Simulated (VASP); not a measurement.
Write the native input for VASP 6.6.1 that does the following.

```yaml
Task: relaxation of cell and atoms
Functional: PBE
Potentials_or_basis: VASP PAW PBE potentials, release 64 (Si, Ru_pv)
Cutoff: 500 eV
k_mesh: 3 × 3 × 3
Occupations: gaussian, width 0.2 eV
Spin: no spin polarisation
Dipole_correction: no
Further_INCAR_settings: ALGO = Normal; EDIFF = 1e-07; IBRION = 2; EDIFFG = -0.08; NSW = 36; ISIF = 3
```

The structure of Si6Ru lies in POSCAR:

```
Si6Ru
1.0
    5.0416868900      0.0000000000      0.0000000000
    0.0000000000      5.0416868900      0.0000000000
    0.0000000000      0.0000000000      5.0416868900
Si Ru
6 1
Direct
    0.3386010800      0.0000000000      0.0000000000
    0.6613989200      0.0000000000      0.0000000000
    0.0000000000      0.3386010800      0.0000000000
    0.0000000000      0.6613989200      0.0000000000
    0.0000000000      0.0000000000      0.3386010800
    0.0000000000      0.0000000000      0.6613989200
    0.0000000000      0.0000000000      0.0000000000
```

The cell was generated, and may not be a known phase.

One way to write it, as run:

INCAR

```
SYSTEM = Si6Ru
PREC = Accurate
ENCUT = 500
EDIFF = 1E-7
ISMEAR = 0
SIGMA = 0.2
LREAL = .False.
LASPH = .True.
NELM = 120
ALGO = Normal
ISIF = 3
LWAVE = .False.
LCHARG = .False.
GGA = PE
IBRION = 2
NSW = 36
EDIFFG = -0.08
GGA_COMPAT = .False.
NELMIN = 4
```

KPOINTS

```
Automatic mesh
0
Gamma
  3 3 3
  0 0 0
```

Potentials or basis: VASP PAW PBE potentials, release 64 (Si, Ru_pv).

Run with:

```console
$ cat potpaw_PBE.64/Si/POTCAR potpaw_PBE.64/Ru_pv/POTCAR > POTCAR
$ mpirun -np 1 vasp_std > vasp.out
```

It gave:

| Quantity | Value |
| --- | --- |
| Relaxed volume | 44.33 Å³/atom |
| Relaxed cell | a = 6.770 Å, b = 6.770 Å, c = 6.770 Å, α = 90.00°, β = 90.00°, γ = 90.00° |
| Space group after relaxing (to 0.1 Å) | Pm-3m (No. 221) |
| Energy gained by relaxing | 6977.8 meV/atom |
| Ionic steps | 13 |
| Pressure after relaxing | 0.0 GPa |
| Largest force after relaxing | 0.004 eV/Å |
| Band gap on the k mesh | zero (bands 19 and 20 overlap by 0.61 eV) |

Caveat: the k points lie up to 0.31 Å⁻¹ apart in the final cell, too coarse for converged energies and pressures of a metal; the volume moved by over 15 % at a fixed basis, so the end points are rough.

It took 6.4 min on 1 thread of Intel(R) Xeon(R) Processor (Emerald Rapids), with other jobs on the host, peak memory 0.24 GiB.
